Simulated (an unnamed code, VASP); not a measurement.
# Hg: VASP beside the unnamed code

```xyz
1
Lattice="-1.7934 1.7934 1.7934 1.7934 -1.7934 1.7934 1.7934 1.7934 -1.7934" Properties=species:S:1:pos:R:3 pbc="T T T"
Hg    0.0000    0.0000    0.0000
```

Alike in both runs: task relaxation of cell and atoms; functional RPBE; k mesh 12 × 12 × 12; occupations fermi-dirac, width 0.1 eV; no spin polarisation.

|  | VASP | unnamed code |
| --- | --- | --- |
| version | VASP 6.6.1 | unnamed code |
| potentials or method | VASP PAW PBE potentials, release 64 (Hg), cutoff 600 eV | plane waves (420 eV) with PAW, scalar-relativistic |
| valence electrons in the cell | 12 | 20 |

```csv
,VASP,unnamed code,unnamed code less VASP
"gap on the k mesh at the Fermi level, each at its own relaxed structure (eV)",3.76,4.04,+0.283
relaxed volume (Å³/atom),87.37,103.13,+15.760
relaxed cell length with the largest relative difference (Å),4.842,5.117,+0.2752
```

VASP's potentials were made for PBE, not for RPBE. One of these differences is far larger than is usual between the two programs; its cause wasn't traced. VASP's potentials hold 12 valence electrons a cell and the unnamed code's 20, so a difference there can come from the potentials and not from the codes.

Spin-orbit coupling is off throughout. Noted on VASP's run: the volume moved by over 15 %.

Time and hardware:

- unnamed code: 29 s of wall time on 2 threads of an AMD EPYC 7R32 (Zen 2).

Each run was timed once on a shared host, so it is rough. The unnamed code's time covers its whole relaxation, of 31 steps. The unnamed code was a development build. These times show the scale of the cost.
